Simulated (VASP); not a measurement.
Runs of VASP 6.6.1 on Ta. The structure is that of space group Fm-3m (No. 225), or close to it. The cells are those of the table. This isn't the form of Ta at room conditions, which is bcc.

```tsv
task	level	cell	cutoff (eV)	gap on the mesh (eV)	pressure (GPa)
electric field gradients	PBE	a = 2.986 Å, angles 60.0°, 1 atom	400	none	0.0
electric field gradients	PBE	a = 2.925 Å, angles 60.0°, 1 atom	400	none	13.1
electric field gradients	PBE	a = 3.006 Å, angles 60.0°, 1 atom	400	none	(a)
single point	PBE	a = 2.986 Å, angles 60.0°, 1 atom	500	none	0.0
single point	revPBE	a = 2.966 Å, angles 60.0°, 1 atom	500	none	6.5
```

Alike in all rows: potentials or basis VASP PAW PBE potentials, release 64 (Ta_pv); no spin polarisation; k mesh 14 × 14 × 14; smearing fermi-dirac 0.05 eV.

Problem. Fill in the values left out.

Solution. (a) -3.7.

Caveats: spin-orbit coupling is left out, which moves the levels of the heavy elements; the cell stands under pressure (at least some runs); the cell stands under tension (at least some runs); the PAW data sets were made with another functional, which shifts forces and pressure a little (at least some runs).

A k mesh can miss the band edges, and the runs leave out spin-orbit coupling on Ta.

A gap of «none» marks levels without a gap at the run's occupations.

Timing: 5 timed runs behind this needed 11 s to 2.6 min of wall time each (median 16 s), on one MPI rank of various AMD EPYC and Intel Xeon processors. Of these: revPBE single point, 11 s; PBE single point, 2.6 min. Launch command: `mpirun -np 1 vasp_std > vasp.out`. The times give a sense of scale, and aren't a controlled comparison. The hosts were shared with other jobs, which can slow a run.
